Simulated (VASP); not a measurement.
## Ta2SiO3: relaxation of cell and atoms with PBE

The system is Ta2SiO3.

```
Ta Si O
1.0
     2.43201    1.40412    4.77774
    -2.43201    1.40412    4.77774
     0.00000   -2.80825    4.77774
Ta Si O
2 1 3
Direct
  0.74567 0.74567 0.74567
  0.25433 0.25433 0.25433
  0.00000 0.00000 0.00000
  0.00000 0.50000 0.00000
  0.50000 0.00000 0.00000
  0.00000 0.00000 0.50000
```

The cell was generated, and may not be a known phase.

```yaml
Program: VASP 6.6.1
Task: relaxation of cell and atoms
Functional: PBE
Potentials_or_basis: VASP PAW PBE potentials, release 64 (Ta_pv, Si, O)
Cutoff: 600 eV
k_mesh: 12 × 12 × 12
Occupations: gaussian, width 0.1 eV
Spin: no spin polarisation
Dipole_correction: no
Further_INCAR_settings: ALGO = Fast; EDIFF = 1e-06; IBRION = 2; EDIFFG = -0.01; NSW = 100; ISIF = 3
```

The relaxed volume is 16.35 Å³/atom, the relaxed cell is a = 5.547 Å, b = 5.547 Å, c = 5.547 Å, α = 52.04°, β = 52.04°, γ = 52.04° and the space group after relaxing (to 0.1 Å) is R-3m (No. 166). The energy gained by relaxing is 0.2 meV/atom, the ionic steps are 3 and the pressure after relaxing is 0.0 GPa. The largest force after relaxing is 0.009 eV/Å and the band gap on the k mesh is zero (bands 22 and 23 overlap by 0.37 eV).

Forces on the atoms (eV/Å):
```
Ta   0.000  0.000 -0.009
Ta   0.000  0.000  0.009
Si   0.000  0.000  0.000
O    0.000  0.000  0.000
O    0.000  0.000  0.000
O    0.000  0.000  0.000
```

Step by step:
| step | energy change (eV) | largest force (eV/Å) | pressure (GPa) | volume (Å³) |
| --- | --- | --- | --- | --- |
| 1 | 0.0000 | 0.2086 | 0.66 | 97.89 |
| 2 | 0.0099 | 0.6391 | -2.18 | 98.85 |
| 3 | -0.0010 | 0.0092 | -0.01 | 98.11 |

Final structure:
```
CELL_PARAMETERS angstrom
2.43337 1.40491 4.78317
-2.43337 1.40491 4.78317
0.00000 -2.80981 4.78317
ATOMIC_POSITIONS crystal
Ta 0.74550 0.74550 0.74550
Ta 0.25450 0.25450 0.25450
Si 0.00000 0.00000 0.00000
O 0.00000 0.50000 0.00000
O 0.50000 0.00000 0.00000
O 0.00000 0.00000 0.50000
```

Levels at points of the mesh, in eV from the Fermi level:
| k point | band 19 | band 20 | band 21 | band 22 | band 23 | band 24 | band 25 | band 26 |
| --- | --- | --- | --- | --- | --- | --- | --- | --- |
| (0.00, 0.00, 0.00) | -2.44 | -0.57 | -0.57 | -0.23 | -0.23 | 0.27 | 0.27 | 0.35 |
| (0.50, 0.00, 0.00) | -2.96 | -2.54 | -0.85 | -0.71 | 1.13 | 1.44 | 1.61 | 1.79 |
| (0.50, 0.50, 0.00) | -3.28 | -2.70 | -2.57 | -0.27 | -0.15 | 0.89 | 1.14 | 1.27 |
| (0.50, 0.50, 0.50) | -2.72 | -2.72 | -2.43 | -1.95 | 1.43 | 1.43 | 1.47 | 1.71 |

Wall time 32 min on 1 thread of Oxide Virtual Turin-like Processor, on a shared host, peak memory 0.7 GiB.

Caveat: spin-orbit coupling is left out, which moves the levels of the heavy elements.
